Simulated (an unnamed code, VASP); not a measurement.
## Mg3O2: VASP beside the unnamed code

```
CELL_PARAMETERS angstrom
2.80881 1.62167 4.21504
-2.80881 1.62167 4.21504
0.00000 -3.24333 4.21504
ATOMIC_POSITIONS crystal
Mg 0.67797 0.32203 0.00000
Mg 0.32203 0.00000 0.67797
Mg 0.00000 0.67797 0.32203
O 0.66646 0.66646 0.66646
O 0.33354 0.33354 0.33354
```

Alike in both runs: task relaxation of cell and atoms; functional PBE; k mesh 6 × 6 × 6; occupations gaussian, width 0.02 eV; no spin polarisation.

|  | VASP | unnamed code |
| --- | --- | --- |
| version | VASP 6.6.1 | unnamed code |
| potentials or method | VASP PAW PBE potentials, release 64 (Mg, O) | scalar-relativistic, plane waves, PAW |
| plane-wave cutoff (eV) | 600 | 420 |
| valence electrons in the cell | 18 | 42 |

The unnamed code gave:

| Property | Result |
| --- | --- |
| gap on the k mesh at the Fermi level, each at its own relaxed structure (eV) | 1.61 |
| relaxed volume (Å³/atom) | 24.22 |
| relaxed length of the cell vector where the two differ most in proportion (Å) | 5.493 |

Question: Which values does VASP return?

Answer: gap on the k mesh at the Fermi level, each at its own relaxed structure (eV): 1.60; relaxed volume (Å³/atom): 23.78; relaxed length of the cell vector where the two differ most in proportion (Å): 5.432.

VASP's potentials hold 18 valence electrons a cell and the unnamed code's 42, so a difference there can come from the potentials and not from the codes.

Cost of the runs:

- unnamed code: 41 s of wall time on 1 thread of an Intel Xeon 6975P-C (Granite Rapids), started by `dft run input.yaml --threads 1 --pin off --max-ram 2560MiB --backend cpu --events-out ev --progress --plain --runs-dir out`.

Each time is that of a single run on a shared host, so it is rough. The unnamed code's time covers its whole relaxation, of 11 steps. The unnamed code was a development build.
